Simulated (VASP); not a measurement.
# Al3FeCo2 (P-3m1) in VASP: a series of runs

Al3FeCo2 is run at these levels: PBE; tasks: relaxation of shape and atoms at fixed volume.

Everything below comes from runs of VASP 6.6.1. Logs are shortened: lines on timing, memory, paths and dates and some standing lists are left out, and cuts for length are marked.

**1. The cell of the first run**

It takes space group P-3m1 (No. 164, trigonal). Conventional cell: a = 3.871 Å, b = 3.871 Å, c = 4.738 Å, α = 90.00°, β = 90.00°, γ = 120.00°. Within 3.1 Å of Al (site symmetry -3m) lie 6 Co at 2.37 Å and 2 Fe at 2.37 Å and 6 Al at 2.74 Å. Al (site symmetry 3m) has 5 Co at 2.37 Å and 3 Fe at 2.37 Å and 6 Al at 2.73 to 2.74 Å within 3.1 Å. Within 3.1 Å of Fe (site symmetry -3m) lie 8 Al at 2.37 Å and 6 Co at 2.74 Å. Within 3.1 Å of Co (site symmetry 3m) lie 8 Al at 2.37 Å and 3 Co at 2.73 Å and 3 Fe at 2.74 Å.

**2. Relaxation of shape and atoms at fixed volume, PBE (10.24 Å³/atom)**

Contents of INCAR:

```
PREC = Accurate
ENCUT = 600
EDIFF = 1E-7
ISMEAR = 0
SIGMA = 0.1
LREAL = False
LASPH = True
NELM = 80
ALGO = Fast
ISIF = 4
LWAVE = False
LCHARG = False
GGA = PE
IBRION = 2
NSW = 50
EDIFFG = -0.01
```

Contents of KPOINTS:

```
Automatic mesh
0
Gamma
  12 12 8
```

Contents of POSCAR:

```
Al3FeCo2
1.0
    3.8705759429      0.0000000000      0.0000000000
   -1.9352879714      3.3520170939      0.0000000000
    0.0000000000      0.0000000000      4.7378132663
Al Fe Co
3 1 2
Direct
    0.0000000000      0.0000000000      0.0000000000
    0.6666666667      0.3333333333      0.3343748559
    0.3333333333      0.6666666667      0.6656251441
    0.0000000000      0.0000000000      0.5000000000
    0.3333333333      0.6666666667      0.1651976731
    0.6666666667      0.3333333333      0.8348023269
```

Potentials or basis: VASP PAW PBE potentials, release 64 (Al, Fe, Co).

Started as:

```console
$ cat potpaw_PBE.64/Al/POTCAR potpaw_PBE.64/Fe/POTCAR potpaw_PBE.64/Co/POTCAR > POTCAR
$ mpirun -np 1 vasp_std > vasp.out
```

OUTCAR:

```text
PREC = Accurate
   ENCUT = 600
   EDIFF = 1E-7
   ISMEAR = 0
   LREAL = False
   LASPH = True
   NELM = 80
   ISIF = 4
   GGA = PE
   IBRION = 2
   NSW = 50
   EDIFFG = -0.01

 ion  position               nearest neighbor table
   1  0.000  0.000  0.000-   5 2.37   6 2.37   6 2.37   5 2.37   6 2.37   5 2.37   4 2.37   4 2.37
                             2 2.74   3 2.74   3 2.74   2 2.74   2 2.74   3 2.74
   2  0.667  0.333  0.334-   6 2.37   4 2.37   4 2.37   4 2.37   6 2.37   5 2.37   5 2.37   5 2.37
                             3 2.73   3 2.73   3 2.73   1 2.74   1 2.74   1 2.74
   3  0.333  0.667  0.666-   5 2.37   4 2.37   4 2.37   4 2.37   5 2.37   6 2.37   6 2.37   6 2.37
                             2 2.73   2 2.73   2 2.73   1 2.74   1 2.74   1 2.74
   4  0.000  0.000  0.500-   2 2.37   3 2.37   2 2.37   3 2.37   2 2.37   3 2.37   1 2.37   1 2.37
                             6 2.74   5 2.74   6 2.74   5 2.74   5 2.74   6 2.74
   5  0.333  0.667  0.165-   3 2.37   1 2.37   1 2.37   1 2.37   3 2.37   2 2.37   2 2.37   2 2.37
                             6 2.73   6 2.73   6 2.73   4 2.74   4 2.74   4 2.74
   6  0.667  0.333  0.835-   2 2.37   1 2.37   1 2.37   1 2.37   2 2.37   3 2.37   3 2.37   3 2.37
                             5 2.73   5 2.73   5 2.73   4 2.74   4 2.74   4 2.74

  LATTYP: Found a hexagonal cell.
 ALAT       =     3.8705759429
 C/A-ratio  =     1.2240589866

  Lattice vectors:

 A1 = (   3.8705759429,   0.0000000000,   0.0000000000)
 A2 = (  -1.9352879714,   3.3520170939,   0.0000000000)
 A3 = (   0.0000000000,   0.0000000000,   4.7378132663)

Analysis of symmetry for initial positions (statically):
=====================================================================
 Subroutine PRICEL returns:
 Original cell was already a primitive cell.

 Routine SETGRP: Setting up the symmetry group for a
 hexagonal supercell.

 Subroutine GETGRP returns: Found 12 space group operations
 (whereof 12 operations were pure point group operations)
 out of a pool of 24 trial point group operations.

The static configuration has the point symmetry D_3d.

Analysis of symmetry for dynamics (positions and initial velocities):
=====================================================================
 Subroutine PRICEL returns:
 Original cell was already a primitive cell.

 Routine SETGRP: Setting up the symmetry group for a
 hexagonal supercell.

 Subroutine GETGRP returns: Found 12 space group operations
 (whereof 12 operations were pure point group operations)
 out of a pool of 24 trial point group operations.

The dynamic configuration has the point symmetry D_3d.

 Subroutine INISYM returns: Found 12 space group operations
 (whereof 12 operations are pure point group operations),
 and found     1 'primitive' translations

----------------------------------------------------------------------------------------

                                     Primitive cell

  volume of cell :      61.4695

  direct lattice vectors                    reciprocal lattice vectors
     3.870575943  0.000000000  0.000000000     0.258359483  0.149163917  0.000000000
    -1.935287971  3.352017094  0.000000000     0.000000000  0.298327834  0.000000000
     0.000000000  0.000000000  4.737813266     0.000000000  0.000000000  0.211067837

  length of vectors
     3.870575943  3.870575943  4.737813266     0.298327834  0.298327834  0.211067837

  position of ions in fractional coordinates (direct lattice)
     0.000000000  0.000000000  0.000000000
     0.666666667  0.333333333  0.334374856
     0.333333333  0.666666667  0.665625144
     0.000000000  0.000000000  0.500000000
     0.333333333  0.666666667  0.165197673
     0.666666667  0.333333333  0.834802327

  ion indices of the primitive-cell ions
   primitive index   ion index
                 1           1
                 2           2
                 3           3
                 4           4
                 5           5
                 6           6

----------------------------------------------------------------------------------------

 KPOINTS: Automatic mesh

Automatic generation of k-mesh.
 Grid dimensions read from file:
 generate k-points for:   12   12    8

 Generating k-lattice:
[... 42 lines left out ...]
  0.000000  0.166667  0.125000      6.000000
 [... further k-points ...]
   k-points           NKPTS =    131   k-points in BZ     NKDIM =    131   number of bands    NBANDS=     21
   number of dos      NEDOS =    301   number of ions     NIONS =      6
   total plane-waves  NPLWV =  40960
   dimension x,y,z NGX =    32 NGY =   32 NGZ =   40
   dimension x,y,z NGXF=    64 NGYF=   64 NGZF=   80
   ions per type =               3   1   2
   NGX,Y,Z   is equivalent  to a cutoff of  13.74, 13.74, 14.04 a.u.
   NGXF,Y,Z  is equivalent  to a cutoff of  27.49, 27.49, 28.07 a.u.
 SYSTEM =  unknown system
   PREC   = accura    normal or accurate (medium, high low for compatibility)
   ISTART =      0    job   : 0-new  1-cont  2-samecut
   ICHARG =      2    charge: 1-file 2-atom 10-const
   ISPIN  =      1    spin polarized calculation?
   LNONCOLLINEAR =      F non collinear calculations
   LSORBIT =      F    spin-orbit coupling
   LASPH  =      T    aspherical Exc in radial PAW
   ENCUT  =  600.0 eV  44.10 Ry    6.64 a.u.   7.73  7.73  9.46*2*pi/ulx,y,z
   NELM   =     80;   NELMIN=  2; NELMDL= -5     # of ELM steps
   EDIFF  = 0.1E-06   stopping-criterion for ELM
   LREAL  =      F    real-space projection
   EDIFFG = -.1E-01   stopping-criterion for IOM
   NSW    =     50    number of steps for IOM
   IBRION =      2    ionic relax: 0-MD 1-quasi-New 2-CG
   NFREE  =      1    steps in history (QN), initial steepest desc. (CG)
   ISIF   =      4    stress and relaxation
   ISYM   =      2    0-nonsym 1-usesym 2-fastsym
   POTIM  = 0.5000    time-step for ionic-motion
   TEBEG  =    0.0;   TEEND  =   0.0 temperature during run
   PSTRESS=    0.0 pullay stress
   NELECT =      35.0000    total number of electrons
   NUPDOWN=      -1.0000    fix difference up-down
   EMIN   =  10.00;   EMAX   =-10.00  energy-range for DOS
   EFERMI =   0.00;   METHOD = LEGACY
   ISMEAR =     0;   SIGMA  =   0.10  broadening in eV -4-tet -1-fermi 0-gaus
   EFERMI_NEDOS =   21; number of points for ismear=-14 and -15
   IALGO  =     68    algorithm
   IMIX   =      4    mixing-type and parameters
     AMIX     =   0.40;   BMIX     =  1.00
     AMIX_MAG =   1.60;   BMIX_MAG =  1.00
  volume/ion in A,a.u.               =      10.24        69.14
  Fermi-wavevector in a.u.,A,eV,Ry     =   1.356889  2.564148 25.050329  1.841147
  Thomas-Fermi vector in A             =   2.483854
   LORBIT       =      0    0 simple, 1 ext, 2 COOP (PROOUT), +10 PAW based schemes
   GGA     = PE    functional components
   LHFCALC =     F    Hartree Fock is set to
   AEXX    =    0.0000 exact exchange contribution
   IVDW    =     0    specifies the selected vdW correction
   LEPSILON=     F    determine dielectric tensor
   LRPA    =     F    only Hartree local field effects (RPA)
 conjugate gradient relaxation of ions
 non-spin polarized calculation
 RMM-DIIS sequential band-by-band and
 Gauss-broadening in eV      SIGMA  =   0.10
  energy-cutoff  :      600.00
  volume of cell :       61.47
 maximum number of plane-waves:      2083
 NGX is ok and might be reduce to    32
   NGX = 15   NGY = 15   NGZ = 19

--------------------------------------- Ionic step        1  -------------------------------------------

 number of electron      35.0000004 magnetization

 Free energy of the ion-electron system (eV)
  ---------------------------------------------------
  ext. energy  EPLUGINS =         0.00000000
  ---------------------------------------------------
  free energy    TOTEN  =       -36.02589411 eV

  energy without entropy =      -36.01557823  energy(sigma->0) =      -36.02073617

------------------------ aborting loop because EDIFF is reached ----------------------------------------

  FORCE on cell =-STRESS in cart. coord.  units (eV):
  Direction    XX          YY          ZZ          XY          YZ          ZX
  --------------------------------------------------------------------------------------
  -------------------------------------------------------------------------------------
  Total       11.4625023     11.4625023     11.4658384      0.0000000     -0.0000000      0.0000000
  in kB      298.7653730    298.7653730    298.8523263      0.0000000     -0.0000000      0.0000000
  external PRESSURE =     298.7943574 kB  Pullay stress =       0.0000000 kB

 VOLUME and BASIS-vectors are now :
 -----------------------------------------------------------------------------
  energy-cutoff  :      600.00
  volume of cell :       61.47
      direct lattice vectors                 reciprocal lattice vectors
     3.870575943  0.000000000  0.000000000     0.258359483  0.149163917  0.000000000
    -1.935287971  3.352017094  0.000000000     0.000000000  0.298327834  0.000000000
     0.000000000  0.000000000  4.737813266     0.000000000  0.000000000  0.211067837

 POSITION                                       TOTAL-FORCE (eV/Angst)
 -----------------------------------------------------------------------------------
      0.00000      0.00000      0.00000         0.000000      0.000000      0.000000
      1.93529      1.11734      1.58421         0.000000      0.000000     -0.007574
     -0.00000      2.23468      3.15361         0.000000      0.000000      0.007574
      0.00000      0.00000      2.36891         0.000000      0.000000      0.000000
     -0.00000      2.23468      0.78268         0.000000      0.000000     -0.024102
      1.93529      1.11734      3.95514        -0.000000      0.000000      0.024102
 -----------------------------------------------------------------------------------
    total drift:                                0.000000      0.000000     -0.000000

  FREE ENERGIE OF THE ION-ELECTRON SYSTEM (eV)
  ---------------------------------------------------
  free  energy   TOTEN  =       -36.0258941126 eV

  energy  without entropy=      -36.0155782342  energy(sigma->0) =      -36.02073617

--------------------------------------- Ionic step        2  -------------------------------------------

 number of electron      35.0000004 magnetization

 Free energy of the ion-electron system (eV)
  ---------------------------------------------------
  ext. energy  EPLUGINS =         0.00000000
  ---------------------------------------------------
  free energy    TOTEN  =       -36.02591597 eV

  energy without entropy =      -36.01562767  energy(sigma->0) =      -36.02077182

 E-fermi :  11.0912     XC(G=0): -12.8682

 val. band max:       11.0812889999   @ k =   0.0833   0.0000   0.2500
 cond. band min:      11.0948013971   @ k =   0.1667   0.1667   0.2500
 fundamental gap:      0.0135123973
 Fermi energy:        11.0911611412

 k-point     1 :       0.0000    0.0000    0.0000
  band No.  band energies     occupation
      1      -0.2856      2.00000
      2       5.3569      2.00000
      3       5.3601      2.00000
      4       7.7179      2.00000
      5       7.7179      2.00000
      6       7.8864      2.00000
[... 565 lines left out ...]
     20      12.8370      0.00000
     21      15.1992      0.00000

 [... further k-points ...]

------------------------ aborting loop because EDIFF is reached ----------------------------------------

  FORCE on cell =-STRESS in cart. coord.  units (eV):
  Direction    XX          YY          ZZ          XY          YZ          ZX
  --------------------------------------------------------------------------------------
  -------------------------------------------------------------------------------------
  Total       11.5308520     11.5308520     11.5314400      0.0000000      0.0000000     -0.0000000
  in kB      300.5468795    300.5468795    300.5622046      0.0000000      0.0000000     -0.0000000
  external PRESSURE =     300.5519879 kB  Pullay stress =       0.0000000 kB

 VOLUME and BASIS-vectors are now :
 -----------------------------------------------------------------------------
  energy-cutoff  :      600.00
  volume of cell :       61.47
      direct lattice vectors                 reciprocal lattice vectors
     3.870541336  0.000000000  0.000000000     0.258361793  0.149165251  0.000000000
    -1.935270668  3.351987123 -0.000000000    -0.000000000  0.298330502  0.000000000
     0.000000000 -0.000000000  4.737897990    -0.000000000  0.000000000  0.211064063

 POSITION                                       TOTAL-FORCE (eV/Angst)
 -----------------------------------------------------------------------------------
      0.00000      0.00000      0.00000         0.000000     -0.000000      0.000000
      1.93527      1.11733      1.58387        -0.000000     -0.000000      0.008308
     -0.00000      2.23466      3.15403         0.000000      0.000000     -0.008308
      0.00000     -0.00000      2.36895         0.000000     -0.000000      0.000000
     -0.00000      2.23466      0.78153         0.000000     -0.000000      0.003670
      1.93527      1.11733      3.95637        -0.000000      0.000000     -0.003670
 -----------------------------------------------------------------------------------
    total drift:                                0.000000      0.000000     -0.000000

  FREE ENERGIE OF THE ION-ELECTRON SYSTEM (eV)
  ---------------------------------------------------
  free  energy   TOTEN  =       -36.0259159655 eV

  energy  without entropy=      -36.0156276705  energy(sigma->0) =      -36.02077182

 reached required accuracy - stopping structural energy minimisation
```

It took 11 min on 1 thread of Intel Xeon 8259CL, shared host; peak memory 0.38 GiB.

Results:

```yaml
Free_energy: -36.0259 eV
Energy_gained_by_relaxing: 0.0 meV/atom
Ionic_steps: 2
Pressure_after_relaxing: 30.1 GPa
Largest_force_after_relaxing: 0.008 eV/Å
Band_gap_on_the_k_mesh: zero (an odd number of electrons rules out a gap without spin polarisation)
```

Forces in eV/Å, atoms in the order of the input:
```
Al   0.000  0.000  0.000
Al   0.000  0.000  0.008
Al   0.000  0.000 -0.008
Fe   0.000  0.000  0.000
Co   0.000  0.000  0.004
Co   0.000  0.000 -0.004
```

Final structure:
```
CELL_PARAMETERS angstrom
3.87054 0.00000 0.00000
-1.93527 3.35199 0.00000
0.00000 0.00000 4.73790
ATOMIC_POSITIONS crystal
Al 0.00000 0.00000 0.00000
Al 0.66667 0.33333 0.33430
Al 0.33333 0.66667 0.66570
Fe 0.00000 0.00000 0.50000
Co 0.33333 0.66667 0.16495
Co 0.66667 0.33333 0.83505
```

Caveat: the run has no spin polarisation.

**3. Relaxation of shape and atoms at fixed volume, PBE (10.59 Å³/atom)**

This run uses another cell than the first one, of 10.59 Å³/atom.

Contents of INCAR:

```
SYSTEM = Al3FeCo2
PREC = Accurate
ENCUT = 600
EDIFF = 1E-6
ISMEAR = 0
SIGMA = 0.1
LREAL = .FALSE.
LASPH = .TRUE.
NELM = 60
ALGO = Fast
ISIF = 4
LWAVE = .FALSE.
LCHARG = .FALSE.
GGA = PE
IBRION = 2
NSW = 50
EDIFFG = -0.01
```

Contents of KPOINTS:

```
regular mesh
0
G
  12 12 8
  0 0 0
```

Contents of POSCAR:

```
Al3FeCo2
1.0
    3.9140872091      0.0000000000      0.0000000000
   -1.9570436045      3.3896989557      0.0000000000
    0.0000000000      0.0000000000      4.7910074928
Al Fe Co
3 1 2
Direct
    0.0000000000      0.0000000000      0.0000000000
    0.6666666667      0.3333333333      0.3343646651
    0.3333333333      0.6666666667      0.6656353349
    0.0000000000      0.0000000000      0.5000000000
    0.3333333333      0.6666666667      0.1653118181
    0.6666666667      0.3333333333      0.8346881819
```

Potentials or basis: VASP PAW PBE potentials, release 64 (Al, Fe, Co).

Started as:

```console
$ cat potpaw_PBE.64/Al/POTCAR potpaw_PBE.64/Fe/POTCAR potpaw_PBE.64/Co/POTCAR > POTCAR
$ mpirun -np 1 vasp_std > vasp.out
```

Run time: 7.5 min. Hardware: 1 thread of Intel Xeon 8259CL, shared host; peak memory 0.39 GiB.

Results (log left out):

| Item | Value |
| --- | --- |
| Free energy | -36.3564 eV |
| Energy gained by relaxing | 0.0 meV/atom |
| Ionic steps | 2 |
| Pressure after relaxing | 20.7 GPa |
| Largest force after relaxing | 0.005 eV/Å |
| Band gap on the k mesh | zero (an odd number of electrons rules out a gap without spin polarisation) |

Forces in eV/Å, atoms in the order of the input:
```
Al   0.000  0.000  0.000
Al   0.000  0.000  0.005
Al   0.000  0.000 -0.005
Fe   0.000  0.000  0.000
Co   0.000  0.000  0.003
Co   0.000  0.000 -0.003
```

Final structure:
```
Al Fe Co
1.0
     3.91406    0.00000    0.00000
    -1.95703    3.38967    0.00000
     0.00000    0.00000    4.79108
Al Fe Co
3 1 2
Direct
  0.00000 0.00000 0.00000
  0.66667 0.33333 0.33430
  0.33333 0.66667 0.66570
  0.00000 0.00000 0.50000
  0.33333 0.66667 0.16508
  0.66667 0.33333 0.83492
```

Levels at points of the mesh, in eV from the Fermi level:
```tsv
k point	band 16	band 17	band 18	band 19	band 20	band 21
(0.00, 0.00, 0.00)	-0.24	-0.24	-0.18	3.43	3.43	3.67
(0.50, 0.00, 0.00)	-0.92	-0.71	-0.55	0.49	1.76	2.16
(0.00, 0.00, 0.50)	0.51	0.51	2.95	2.95	2.97	4.48
(0.50, 0.00, 0.50)	-0.73	-0.58	-0.13	0.98	1.85	2.22
```

Caveat: the run has no spin polarisation.
